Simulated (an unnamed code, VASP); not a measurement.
# Al2Cu in VASP and in the unnamed code

File POSCAR:

```
Al2Cu
1.0
    4.0880282815      0.0000000000      0.0000000000
    0.0000000000      4.0880282815      0.0000000000
    0.0000000000      0.0000000000      2.8513253939
Al Cu
2 1
Direct
    0.5000000000      0.0000000000      0.5000000000
    0.0000000000      0.5000000000      0.5000000000
   -0.0259455194     -0.0259455194     -0.1052142280
```

The input INCAR.step1:

```
  PREC = Accurate
  ENCUT = 520
  ISMEAR = 0
  SIGMA = 0.15
  LREAL = F
  LASPH = T
  NELM = 60
  NBANDS = 16
  GGA = PE
  ALGO = Normal
  EDIFF = 1E-4
  LWAVE = T
  LCHARG = F
```

File INCAR.step2:

```
  PREC = Accurate
  ENCUT = 520
  EDIFF = 1E-6
  ISMEAR = 0
  SIGMA = 0.15
  LREAL = F
  LASPH = T
  NELM = 60
  ALGO = Normal
  ISIF = 2
  LWAVE = F
  LCHARG = F
  METAGGA = R2SCAN
  LMIXTAU = T
  NBANDS = 16
  ISTART = 1
```

KPOINTS

```
Automatic mesh
0
Gamma
  12 12 16
```

Input for the unnamed code:

```yaml
crystal:
  lattice:
    - [4.0880282815, 0.0, 0.0]
    - [0.0, 4.0880282815, 0.0]
    - [0.0, 0.0, 2.8513253939]
  atoms:
    - { symbol: Al, position: [0.5, 0.0, 0.5] }
    - { symbol: Al, position: [0.0, 0.5, 0.5] }
    - { symbol: Cu, position: [-0.0259455194, -0.0259455194, -0.105214228] }
basis:
  ecutwfc: 500
kpoints:
  mp_grid: { grid: [12, 12, 16] }
hamiltonian:
  xc: r2scan
scf:
  occupations: { method: gaussian, width: 0.15 }
output:
  forces: true
  stress: true
  eigenvalues: true
```

Alike in both runs: task single point; functional r2SCAN; k mesh 12 × 12 × 16; occupations gaussian, width 0.15 eV; no spin polarisation.

```csv
,VASP,unnamed code
version,VASP 6.6.1,unnamed code
potentials or method,"VASP PAW PBE potentials, release 64 (Al, Cu)","scalar-relativistic, plane waves, PAW"
plane-wave cutoff (eV),520,500
valence electrons in the cell,17,25
```

|  | VASP | unnamed code | unnamed code less VASP |
| --- | --- | --- | --- |
| gap on the k mesh at the Fermi level (eV) | none | none | - |
| pressure (GPa) | 3.9 | 4.1 | +0.16 |
| traceless stress, the component that is largest in VASP (GPa) | 2.37 | 2.36 | -0.005 |
| rms of the force components (eV/Å) | 1.044 | 1.043 | -0.0011 |

VASP's potentials were made for PBE, not for r2SCAN. Atom by atom the forces differ by 0.002 eV/Å (rms over components). A gap of «none» marks a metal or a gap that the smearing closes. With one functional, cell and mesh, what is left measures potentials, basis and numerics. VASP's potentials hold 17 valence electrons a cell and the unnamed code's 25, so a difference there can come from the potentials and not from the codes.

Time and hardware:

|  | VASP | unnamed code |
| --- | --- | --- |
| wall time | not given | 15 s |
| run on | 1 core | 2 threads |
| processor | Intel Xeon 6975P-C (Granite Rapids) | AMD EPYC 9R45 (Zen 5) |
| launch command | `mpirun -np 1 vasp_std > vasp.out` | `dft run input.yaml --threads 2 --pin off --max-ram 5120MiB --backend cpu --events-out ev --progress --plain --runs-dir out` |

Each run was timed once on a host shared with other jobs, which can slow it. A time includes anything else that the run computed. The unnamed code was a development build.
